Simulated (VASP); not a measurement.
ScBiO3, 10 atoms in the cell. Symmetry: R3c, No. 161, trigonal system. Conventional cell: a = 5.714 Å, b = 5.714 Å, c = 14.307 Å, α = 90.00°, β = 90.00°, γ = 120.00°. Within 2.7 Å of Sc (site symmetry 3) lie 6 O at 2.05 to 2.18 Å. Bi (site symmetry 3) has 6 O at 2.30 to 2.48 Å and 1 Sc at 3.12 Å within 3.2 Å. O (site symmetry 1) has 2 Sc at 2.05 to 2.18 Å and 2 Bi at 2.30 to 2.48 Å and 2 O at 2.78 Å within 2.8 Å. 

```yaml
Program: VASP 6.6.1
Task: single point
Functional: PBEsol
Potentials_or_basis: VASP PAW PBE potentials, release 64 (Sc_sv, Bi_d, O)
Cutoff: 600 eV
k_mesh: 6 × 6 × 6
Occupations: gaussian, width 0.02 eV
Spin: no spin polarisation
Dipole_correction: no
Further_INCAR_settings: ALGO = Normal; EDIFF = 1e-06; NBANDS = 55
```

Potentials or basis: VASP PAW PBE potentials, release 64 (Sc_sv, Bi_d, O).

Command:

```sh
$ cat potpaw_PBE.64/Sc_sv/POTCAR potpaw_PBE.64/Bi_d/POTCAR potpaw_PBE.64/O/POTCAR > POTCAR
$ mpirun -np 1 vasp_std > vasp.out
```

Hardware: 1 thread of Intel Xeon 8259CL (shared host).

Problem. Estimate the wall time of this run.

Solution. Run time: 12 min on 1 thread of Intel Xeon 8259CL, with other jobs on the host, peak memory 0.47 GiB. Counts: scf iterations 16, k points 32.
